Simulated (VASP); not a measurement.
# HfN (F222) in VASP: further runs

HfN is run at these levels: PBEsol; tasks: single point.

Everything below comes from runs of VASP 6.6.1. Logs are shortened: lines on timing, memory, paths and dates and some standing lists are left out, and cuts for length are marked.

## (1) The cell of the first run

It takes space group F222 (No. 22, orthorhombic). The conventional cell has a = 4.137 Å, b = 4.867 Å, c = 5.597 Å, α = 90.00°, β = 90.00°, γ = 90.00°. Within 2.8 Å of Hf (site symmetry 222) lie 4 N at 2.12 Å. Within 2.8 Å of N (site symmetry 222) lie 4 Hf at 2.12 Å.

## (2) Single point, PBEsol (strain -0.1500 x Voigt [1, -1, 0, 0, 0, 0])

The input, INCAR:

```
SYSTEM = HfN
ALGO     = Normal         ! electronic algorithm
EDIFF    = 1E-6           ! SCF threshold, eV
ENCUT    = 520            ! plane-wave cutoff, eV
GGA      = PS             ! functional
ISIF     = 2              ! what is computed and relaxed
ISMEAR   = 0              ! smearing method
LASPH    = .True.         ! aspherical terms in the spheres
LCHARG   = .False.        ! write CHGCAR
LREAL    = .False.        ! projectors in reciprocal space
LWAVE    = .False.        ! write WAVECAR
NBANDS   = 14             ! bands
NELM     = 100            ! most SCF steps
PREC     = Accurate       ! precision mode
SIGMA    = 0.15           ! smearing width, eV
```

The input, KPOINTS:

```
k-points
0
Gamma
  22 22 22
  0 0 0
```

The input, POSCAR:

```
HfN
1.0
    0.0000000000      2.7985642027      2.4335340893
    2.0685039759      0.0000000000      2.4335340893
    2.0685039759      2.7985642027      0.0000000000
Hf N
1 1
Direct
    0.0000000000      0.0000000000      0.0000000000
    0.7500000000      0.7500000000      0.7500000000
```

Potentials or basis: VASP PAW PBE potentials, release 64 (Hf_pv, N).

Run with:

```sh
$ cat potpaw_PBE.64/Hf_pv/POTCAR potpaw_PBE.64/N/POTCAR > POTCAR
$ mpirun -np 1 vasp_std > vasp.out
```

OUTCAR:

```text
SYSTEM = HfN
   EDIFF = 1E-6
   ENCUT = 520
   GGA = PS
   ISIF = 2
   ISMEAR = 0
   LASPH = .True.
   LREAL = .False.
   NELM = 100
   PREC = Accurate

 ion  position               nearest neighbor table
   1  0.000  0.000  0.000-   2 2.12   2 2.12   2 2.12   2 2.12
   2  0.750  0.750  0.750-   1 2.12   1 2.12   1 2.12   1 2.12

  LATTYP: Found a face centered orthorhombic cell.
 ALAT       =     4.1370079518
 B/A-ratio  =     1.1764705882
 C/A-ratio  =     1.3529411765

  Lattice vectors:

 A1 = (   0.0000000000,   2.7985642027,  -2.4335340893)
 A2 = (   2.0685039759,   2.7985642027,   0.0000000000)
 A3 = (   2.0685039759,   0.0000000000,  -2.4335340893)

Analysis of symmetry for initial positions (statically):
=====================================================================
 Subroutine PRICEL returns:
 Original cell was already a primitive cell.

 Routine SETGRP: Setting up the symmetry group for a
 face centered orthorhombic supercell.

 Subroutine GETGRP returns: Found  4 space group operations
 (whereof  4 operations were pure point group operations)
 out of a pool of  8 trial point group operations.

The static configuration has the point symmetry D_2 .

Analysis of symmetry for dynamics (positions and initial velocities):
=====================================================================
 Subroutine PRICEL returns:
 Original cell was already a primitive cell.

 Routine SETGRP: Setting up the symmetry group for a
 face centered orthorhombic supercell.

 Subroutine GETGRP returns: Found  4 space group operations
 (whereof  4 operations were pure point group operations)
 out of a pool of  8 trial point group operations.

The dynamic configuration has the point symmetry D_2 .

 Subroutine INISYM returns: Found  4 space group operations
 (whereof  4 operations are pure point group operations),
 and found     1 'primitive' translations

----------------------------------------------------------------------------------------

                                     Primitive cell

  volume of cell :      28.1747

  direct lattice vectors                    reciprocal lattice vectors
     0.000000000  2.798564203  2.433534089    -0.241720589  0.178663044  0.205462501
     2.068503976  0.000000000  2.433534089     0.241720589 -0.178663044  0.205462501
     2.068503976  2.798564203  0.000000000     0.241720589  0.178663044 -0.205462501

  length of vectors
     3.708645273  3.193868636  3.480038835     0.364093622  0.364093622  0.364093622

  position of ions in fractional coordinates (direct lattice)
     0.000000000  0.000000000  0.000000000
     0.750000000  0.750000000  0.750000000

  ion indices of the primitive-cell ions
   primitive index   ion index
                 1           1
                 2           2

----------------------------------------------------------------------------------------

 KPOINTS: k-points

Automatic generation of k-mesh.
 Grid dimensions read from file:
 generate k-points for:   22   22   22

 Generating k-lattice:

  Cartesian coordinates                     Fractional coordinates (reciprocal lattice)
    -0.010987300  0.008121047  0.009339205     0.045454545  0.000000000  0.000000000
     0.010987300 -0.008121047  0.009339205    -0.000000000  0.045454545 -0.000000000
     0.010987300  0.008121047 -0.009339205     0.000000000 -0.000000000  0.045454545

  Length of vectors
     0.016549710  0.016549710  0.016549710

  Shift w.r.t. Gamma in fractional coordinates (k-lattice)
     0.000000000  0.000000000  0.000000000

 Subroutine IBZKPT returns following result:
 ===========================================

 Found   1530 irreducible k-points:

 Following reciprocal coordinates:
            Coordinates               Weight
  0.000000  0.000000  0.000000      1.000000
  0.045455 -0.000000  0.000000      8.000000
  0.090909 -0.000000  0.000000      8.000000
  0.136364  0.000000  0.000000      8.000000
  0.181818  0.000000  0.000000      8.000000
  0.227273  0.000000 -0.000000      8.000000
[... 16 lines left out ...]
  0.500000  0.045455 -0.000000      8.000000
 -0.454545  0.045455 -0.000000      8.000000
 [... further k-points ...]
   k-points           NKPTS =   1530   k-points in BZ     NKDIM =   1530   number of bands    NBANDS=     14
   number of dos      NEDOS =    301   number of ions     NIONS =      2
   total plane-waves  NPLWV =  18816
   dimension x,y,z NGX =    28 NGY =   24 NGZ =   28
   dimension x,y,z NGXF=    56 NGYF=   48 NGZF=   56
   ions per type =               1   1
   NGX,Y,Z   is equivalent  to a cutoff of  12.55, 12.49, 13.38 a.u.
   NGXF,Y,Z  is equivalent  to a cutoff of  25.10, 24.98, 26.75 a.u.
 SYSTEM =  HfN
   PREC   = accura    normal or accurate (medium, high low for compatibility)
   ISTART =      0    job   : 0-new  1-cont  2-samecut
   ICHARG =      2    charge: 1-file 2-atom 10-const
   ISPIN  =      1    spin polarized calculation?
   LNONCOLLINEAR =      F non collinear calculations
   LSORBIT =      F    spin-orbit coupling
   LASPH  =      T    aspherical Exc in radial PAW
   ENCUT  =  520.0 eV  38.22 Ry    6.18 a.u.   6.90  5.94  6.47*2*pi/ulx,y,z
   NELM   =    100;   NELMIN=  2; NELMDL= -5     # of ELM steps
   EDIFF  = 0.1E-05   stopping-criterion for ELM
   LREAL  =      F    real-space projection
   EDIFFG = 0.1E-04   stopping-criterion for IOM
   NSW    =      0    number of steps for IOM
   IBRION =     -1    ionic relax: 0-MD 1-quasi-New 2-CG
   NFREE  =      0    steps in history (QN), initial steepest desc. (CG)
   ISIF   =      2    stress and relaxation
   ISYM   =      2    0-nonsym 1-usesym 2-fastsym
   POTIM  = 0.5000    time-step for ionic-motion
   TEBEG  =    0.0;   TEEND  =   0.0 temperature during run
   PSTRESS=    0.0 pullay stress
   NELECT =      15.0000    total number of electrons
   NUPDOWN=      -1.0000    fix difference up-down
   EMIN   =  10.00;   EMAX   =-10.00  energy-range for DOS
   EFERMI =   0.00;   METHOD = LEGACY
   ISMEAR =     0;   SIGMA  =   0.15  broadening in eV -4-tet -1-fermi 0-gaus
   EFERMI_NEDOS =   21; number of points for ismear=-14 and -15
   IALGO  =     38    algorithm
   IMIX   =      4    mixing-type and parameters
     AMIX     =   0.40;   BMIX     =  1.00
     AMIX_MAG =   1.60;   BMIX_MAG =  1.00
  volume/ion in A,a.u.               =      14.09        95.07
  Fermi-wavevector in a.u.,A,eV,Ry     =   1.326841  2.507366 23.953154  1.760507
  Thomas-Fermi vector in A             =   2.456198
   LORBIT       =      0    0 simple, 1 ext, 2 COOP (PROOUT), +10 PAW based schemes
   GGA     = PS    functional components
   LHFCALC =     F    Hartree Fock is set to
   AEXX    =    0.0000 exact exchange contribution
   IVDW    =     0    specifies the selected vdW correction
   LEPSILON=     F    determine dielectric tensor
   LRPA    =     F    only Hartree local field effects (RPA)
 non-spin polarized calculation
 Gauss-broadening in eV      SIGMA  =   0.15
  energy-cutoff  :      520.00
  volume of cell :       28.17
 maximum number of plane-waves:       781
   NGX = 13   NGY = 11   NGZ = 13

 number of electron      15.0000001 magnetization

 Free energy of the ion-electron system (eV)
  ---------------------------------------------------
  ext. energy  EPLUGINS =         0.00000000
  ---------------------------------------------------
  free energy    TOTEN  =       -21.77416640 eV

  energy without entropy =      -21.76245765  energy(sigma->0) =      -21.76831203

 E-fermi :   6.0688     XC(G=0): -11.6691

 val. band max:        6.0683177738   @ k =   0.5000   0.2273   0.1364
 cond. band min:       6.0697955953   @ k =  -0.4545   0.2273   0.0909
 fundamental gap:      0.0014778215
 Fermi energy:         6.0687588160

 k-point     1 :       0.0000    0.0000    0.0000
  band No.  band energies     occupation
      1     -24.9661      2.00000
      2     -24.9440      2.00000
      3     -24.8766      2.00000
      4     -10.2158      2.00000
      5       0.4242      2.00000
      6       1.0081      2.00000
      7       1.2080      2.00000
      8       4.7673      2.00000
      9       7.1624      0.00000
     10       9.6353      0.00000
     11      10.1414      0.00000
     12      12.5979      0.00000
     13      14.4192      0.00000
     14      18.6361      0.00000

 k-point     2 :       0.0455   -0.0000    0.0000
  band No.  band energies     occupation
      1     -24.9728      2.00000
      2     -24.9469      2.00000
      3     -24.8824      2.00000
      4     -10.1865      2.00000
      5       0.4118      2.00000
      6       0.9826      2.00000
      7       1.1966      2.00000
      8       4.8608      2.00000
      9       7.1922      0.00000
     10       9.5555      0.00000
     11      10.2139      0.00000
     12      12.6270      0.00000
     13      14.3729      0.00000
     14      18.4566      0.00000

 k-point     3 :       0.0909   -0.0000    0.0000
  band No.  band energies     occupation
      1     -24.9983      2.00000
      2     -24.9533      2.00000
      3     -24.8954      2.00000
      4     -10.1018      2.00000
      5       0.3546      2.00000
      6       0.9007      2.00000
      7       1.2180      2.00000
      8       5.1016      2.00000
      9       7.2905      0.00000
     10       9.3769      0.00000
     11      10.3769      0.00000
     12      12.6792      0.00000
     13      14.2627      0.00000
     14      18.4112      0.00000
[... 324 lines left out ...]
 k-point    23 :       0.5000    0.0455   -0.0000
  band No.  band energies     occupation
      1     -25.5165      2.00000
      2     -25.0542      2.00000
      3     -24.9384      2.00000
      4      -8.9451      2.00000
      5       0.1140      2.00000
      6       0.5782      2.00000
      7       1.8652      2.00000
      8       7.1776      0.00000
      9       8.4260      0.00000
     10       9.5210      0.00000
     11       9.9298      0.00000
     12      11.7872      0.00000
     13      12.8810      0.00000
     14      15.6771      0.00000

 k-point    24 :      -0.4545    0.0455   -0.0000
  band No.  band energies     occupation
      1     -25.5099      2.00000
      2     -25.0557      2.00000
      3     -24.9383      2.00000
      4      -8.9523      2.00000
      5       0.1128      2.00000
      6       0.5705      2.00000
      7       1.8561      2.00000
      8       7.2348      0.00000
      9       8.5337      0.00000
     10       9.3244      0.00000
     11       9.9680      0.00000
     12      11.7546      0.00000
     13      12.9563      0.00000
     14      15.6605      0.00000

 [... further k-points ...]
[... 5 lines left out ...]
  --------------------------------------------------------------------------------------
  -------------------------------------------------------------------------------------
  Total        1.8747177     -3.3460361      1.0648583      0.0000000      0.0000000      0.0000000
  in kB      106.6074133   -190.2751790     60.5540707      0.0000000      0.0000000      0.0000000
  external PRESSURE =      -7.7045650 kB  Pullay stress =       0.0000000 kB

 VOLUME and BASIS-vectors are now :
 -----------------------------------------------------------------------------
  energy-cutoff  :      520.00
  volume of cell :       28.17
      direct lattice vectors                 reciprocal lattice vectors
     0.000000000  2.798564203  2.433534089    -0.241720589  0.178663044  0.205462501
     2.068503976  0.000000000  2.433534089     0.241720589 -0.178663044  0.205462501
     2.068503976  2.798564203  0.000000000     0.241720589  0.178663044 -0.205462501

 POSITION                                       TOTAL-FORCE (eV/Angst)
 -----------------------------------------------------------------------------------
      0.00000      0.00000      0.00000         0.000000     -0.000000      0.000000
      3.10276      4.19785      3.65030        -0.000000      0.000000     -0.000000
 -----------------------------------------------------------------------------------
    total drift:                                0.000001      0.000002      0.000001

  FREE ENERGIE OF THE ION-ELECTRON SYSTEM (eV)
  ---------------------------------------------------
  free  energy   TOTEN  =       -21.7741664041 eV

  energy  without entropy=      -21.7624576501  energy(sigma->0) =      -21.76831203
```

Wall time 4.8 min (1 thread of AMD EPYC 9R45 (Zen 5), shared host); peak memory 0.65 GiB.

Results:

```yaml
Free_energy: -21.7742 eV
Pressure: -0.8 GPa
Band_gap_on_the_k_mesh: zero (an odd number of electrons rules out a gap without spin polarisation)
```

Caveat: the cell differs from its parent crystal (strain -0.1500 x Voigt [1, -1, 0, 0, 0, 0]); the stress differs along the axes, from -19 to 11 GPa; the PAW data sets were made with another functional, which shifts forces and pressure a little; spin-orbit coupling is left out, which moves the levels of the heavy elements; an odd number of electrons without spin polarisation forces a metal; a magnetic or distorted state may lie lower.

[end of part 1 of 2]
